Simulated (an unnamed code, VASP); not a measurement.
# One calculation of VN, two programs

Contents of INCAR:

```
SYSTEM = VN
PREC     = Accurate       ! precision mode
ENCUT    = 600            ! plane-wave cutoff, eV
EDIFF    = 1E-6           ! SCF threshold, eV
ISMEAR   = 0              ! smearing method
SIGMA    = 0.096          ! smearing width, eV
LREAL    = .False.        ! projectors in reciprocal space
LASPH    = .True.         ! aspherical terms in the spheres
NELM     = 200            ! most SCF steps
ALGO     = Normal         ! electronic algorithm
ISIF     = 2              ! what is computed and relaxed
LWAVE    = .False.        ! write WAVECAR
LCHARG   = .False.        ! write CHGCAR
ISPIN    = 2              ! spin polarisation
MAGMOM   = 0.3 0          ! initial moments
LORBIT   = 11             ! projections on sites
LMAXMIX  = 4              ! l up to which the mixer works
NBANDS   = 20             ! bands
GGA_COMPAT= .False.
```

KPOINTS

```
regular mesh
0
Gamma
  6 6 6
  0 0 0
```

POSCAR

```
VN
1.0
    0.0000000000      2.0624650000      2.0624650000
    2.0624650000      0.0000000000      2.0624650000
    2.0624650000      2.0624650000      0.0000000000
V N
1 1
Direct
    0.3040000000      0.6850000000      0.3070000000
    0.8040000000      1.1850000000      0.8070000000
```

Input for the unnamed code:

```yaml
crystal:
  lattice:
    - [0.0, 2.062465, 2.062465]
    - [2.062465, 0.0, 2.062465]
    - [2.062465, 2.062465, 0.0]
  atoms:
    - { symbol: V, position: [0.304, 0.685, 0.307], spin: 0.3 }
    - { symbol: "N", position: [0.804, 1.185, 0.807] }
basis:
  ecutwfc: 420
kpoints:
  mp_grid: { grid: [6, 6, 6] }
hamiltonian:
  xc: lda
scf:
  occupations: { method: gaussian, width: 0.096 }
  lower_state_search: "off"
output:
  forces: true
  stress: true
  eigenvalues: true
  populations: true
magnetization:
  spin_polarized: true
```

Alike in both runs: task single point; functional LDA; k mesh 6 × 6 × 6; occupations gaussian, width 0.096 eV; collinear spin.

```csv
,VASP,unnamed code
version,VASP 6.6.1,unnamed code
potentials or method,"VASP PAW LDA potentials, release 64 (V_sv, N)","scalar-relativistic, plane waves, PAW"
plane-wave cutoff (eV),600,420
valence electrons in the cell,18,18
```

```tsv
	VASP	unnamed code	unnamed code less VASP
gap on the k mesh at the Fermi level (eV)	none	none	-
pressure (GPa)	-17.5	-18.5	-1.03
net moment per atom (μB)	0.15	0.16	+0.002
size of the moment on the site where the two differ most (μB)	0.30	0.26	-0.040
```

LDA's correlation is that of Perdew and Zunger in VASP and of Perdew and Wang (1992) in the unnamed code. Site moments also hang on the region over which each program counts them. A gap of «none» marks a metal or a gap that the smearing closes.

The k mesh is coarse, so the values compare programs but aren't converged.

Cost of the runs:

|  | unnamed code | VASP |
| --- | --- | --- |
| wall time | 3.4 s | not given |
| run on | 1 thread | 1 core |
| processor | not recorded | Intel Xeon 8259CL |
| launch command | `dft run input.yaml --threads 1 --pin off --max-ram 1331MiB --backend cpu --events-out ev --progress --plain --runs-dir out` | `mpirun -np 1 vasp_std > vasp.out` |

Each time is that of a single run on a host shared with other jobs, which can slow it. A time includes anything else that the run computed. The unnamed code was a development build. These times show the scale of the cost.
